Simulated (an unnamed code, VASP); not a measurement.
One calculation of YN, two programs

File INCAR:

```
SYSTEM = YN
PREC = Accurate
ENCUT = 600
EDIFF = 1E-6
ISMEAR = 0
SIGMA = 0.01
LREAL = .FALSE.
LASPH = .TRUE.
NELM = 120
ALGO = Normal
ISIF = 2
LWAVE = .FALSE.
LCHARG = .TRUE.
GGA = PS
LELF = .TRUE.
LVHAR = .TRUE.
NBANDS = 15
GGA_COMPAT = .FALSE.
```

File KPOINTS:

```
regular mesh
0
G
  10 10 10
  0 0 0
```

File POSCAR:

```
YN
1.0
    0.0000000000      2.4526188226      2.4169883819
    2.4526188226      0.0000000000      2.4169883819
    2.4526188226      2.4526188226      0.0000000000
Y N
1 1
Direct
    0.0000000000      0.0000000000      0.0000000000
    0.5000000000      0.5000000000      0.5000000000
```

Input for the unnamed code:

```yaml
crystal:
  lattice:
    - [0.0, 2.4526188226, 2.4169883819]
    - [2.4526188226, 0.0, 2.4169883819]
    - [2.4526188226, 2.4526188226, 0.0]
  atoms:
    - { symbol: "Y", position: [0.0, 0.0, 0.0] }
    - { symbol: "N", position: [0.5, 0.5, 0.5] }
basis:
  ecutwfc: 420
kpoints:
  mp_grid: { grid: [10, 10, 10] }
  band_path:
    path:
      - [0.0, 0.0, 0.0]
      - [0.0, 0.0, 0.0]
      - [0.0, 0.0, 0.0]
      - [0.0, 0.0, 0.0]
      - [0.0, 0.0, 0.0]
      - [0.0, 0.0, 0.0]
      - [0.0, 0.0, 0.0]
      - [0.0, 0.0, 0.0]
      - [0.0, 0.0, 0.0]
      - [0.0, 0.0, 0.0]
      - [0.0, 0.0, 0.0]
      - [0.0, 0.0, 0.0]
      - [0.0, 0.0, 0.0]
      - [0.0, 0.0, 0.0]
      - [0.0, 0.0, 0.0]
      - [0.0, 0.0, 0.0]
      - [0.0, 0.0, 0.0]
      - [0.0, 0.0, 0.0]
      - [0.0, 0.0, 0.0]
      - [0.0, 0.0, 0.0]
      - [0.0, 0.0, 0.0]
      - [0.0, 0.0, 0.0]
      - [0.0, 0.0, 0.0]
      - [0.0, 0.0, 0.0]
      - [0.0, 0.0, 0.0]
      - [0.0, 0.0, 0.0]
      - [0.3, 0.3, 0.0]
      - [0.3166666667, 0.3166666667, 0.0]
      - [0.3333333333, 0.3333333333, 0.0]
      - [0.35, 0.35, 0.0]
      - [0.3666666667, 0.3666666667, 0.0]
      - [0.3833333333, 0.3833333333, 0.0]
      - [0.4, 0.4, 0.0]
      - [0.4166666667, 0.4166666667, 0.0]
      - [0.4333333333, 0.4333333333, 0.0]
      - [0.45, 0.45, 0.0]
      - [0.4666666667, 0.4666666667, 0.0]
      - [0.4833333333, 0.4833333333, 0.0]
      - [0.5, 0.5, 0.0]
      - [0.0, 0.3, 0.3]
      - [0.0, 0.3166666667, 0.3166666667]
      - [0.0, 0.3333333333, 0.3333333333]
      - [0.0, 0.35, 0.35]
      - [0.0, 0.3666666667, 0.3666666667]
      - [0.0, 0.3833333333, 0.3833333333]
      - [0.0, 0.4, 0.4]
      - [0.0, 0.4166666667, 0.4166666667]
      - [0.0, 0.4333333333, 0.4333333333]
      - [0.0, 0.45, 0.45]
      - [0.0, 0.4666666667, 0.4666666667]
      - [0.0, 0.4833333333, 0.4833333333]
      - [0.0, 0.5, 0.5]
      - [0.5, 0.5, 0.5]
      - [0.5, 0.5, 0.5]
      - [0.5, 0.5, 0.5]
      - [0.5, 0.5, 0.5]
      - [0.5, 0.5, 0.5]
      - [0.5, 0.5, 0.5]
      - [0.5, 0.5, 0.5]
      - [0.5, 0.5, 0.5]
      - [0.5, 0.5, 0.5]
      - [0.5, 0.5, 0.5]
      - [0.5, 0.5, 0.5]
      - [0.5, 0.5, 0.5]
      - [0.5, 0.5, 0.5]
      - [0.0, 0.0, 0.5]
      - [0.0, 0.0, 0.5]
      - [0.0, 0.0, 0.5]
      - [0.0, 0.0, 0.5]
      - [0.0, 0.0, 0.5]
      - [0.0, 0.0, 0.5]
      - [0.0, 0.0, 0.5]
      - [0.0, 0.0, 0.5]
      - [0.0, 0.0, 0.5]
      - [0.0, 0.0, 0.5]
      - [0.0, 0.0, 0.5]
      - [0.0, 0.0, 0.5]
      - [0.0, 0.0, 0.5]
      - [0.5, 0.5, 0.5]
      - [0.5, 0.5, 0.5]
      - [0.5, 0.5, 0.5]
      - [0.5, 0.5, 0.5]
      - [0.5, 0.5, 0.5]
      - [0.5, 0.5, 0.5]
      - [0.5, 0.5, 0.5]
      - [0.5, 0.5, 0.5]
      - [0.5, 0.5, 0.5]
      - [0.5, 0.5, 0.5]
      - [0.5, 0.5, 0.5]
      - [0.5, 0.5, 0.5]
      - [0.5, 0.5, 0.5]
      - [0.0, 0.0, 0.5]
      - [0.0, 0.0, 0.5]
      - [0.0, 0.0, 0.5]
      - [0.0, 0.0, 0.5]
      - [0.0, 0.0, 0.5]
      - [0.0, 0.0, 0.5]
      - [0.0, 0.0, 0.5]
      - [0.0, 0.0, 0.5]
      - [0.0, 0.0, 0.5]
      - [0.0, 0.0, 0.5]
      - [0.0, 0.0, 0.5]
      - [0.0, 0.0, 0.5]
      - [0.0, 0.0, 0.5]
    npoints: 1
hamiltonian:
  xc: pbesol
  pseudopotentials: { kind: paw, paw: { folder: soft_1 } }
scf:
  occupations: { method: gaussian, width: 0.01 }
  n_extra_bands: 5
output:
  eigenvalues: true
```

Alike in both runs: task single point; functional PBEsol; k mesh 10 × 10 × 10; occupations gaussian, width 0.01 eV; no spin polarisation.

|  | VASP | unnamed code |
| --- | --- | --- |
| version | VASP 6.6.1 | unnamed code |
| potentials or method | VASP PAW PBE potentials, release 64 (Y_sv, N), cutoff 600 eV | scalar-relativistic, plane waves, PAW |
| valence electrons in the cell | 16 | 16 |

|  | VASP | unnamed code | unnamed code less VASP |
| --- | --- | --- | --- |
| gap on the k mesh at the Fermi level (eV) | 0.03 | 0.03 | +0.001 |
| least direct gap on the mesh (eV) | 0.45 | 0.45 | +0.002 |

VASP's potentials were made for PBE, not for PBEsol, and the unnamed code warns of the same on its side. The functional is the same, so the differences come from potentials, cutoffs and numerics.

Run times:

|  | unnamed code | VASP |
| --- | --- | --- |
| wall time | 1 s | not given |
| run on | 4 threads | 1 core |
| processor | Arm Neoverse V1 | Intel Xeon 6975P-C (Granite Rapids) |
| launch command | `dft run input.yaml --threads 4 --pin off --max-ram 10240MiB --backend cpu --events-out ev --progress --plain --runs-dir out` | `mpirun -np 1 vasp_std > vasp.out` |

Each run was timed once on a shared host, so it is rough. A time includes anything else that the run computed. The unnamed code was a development build.
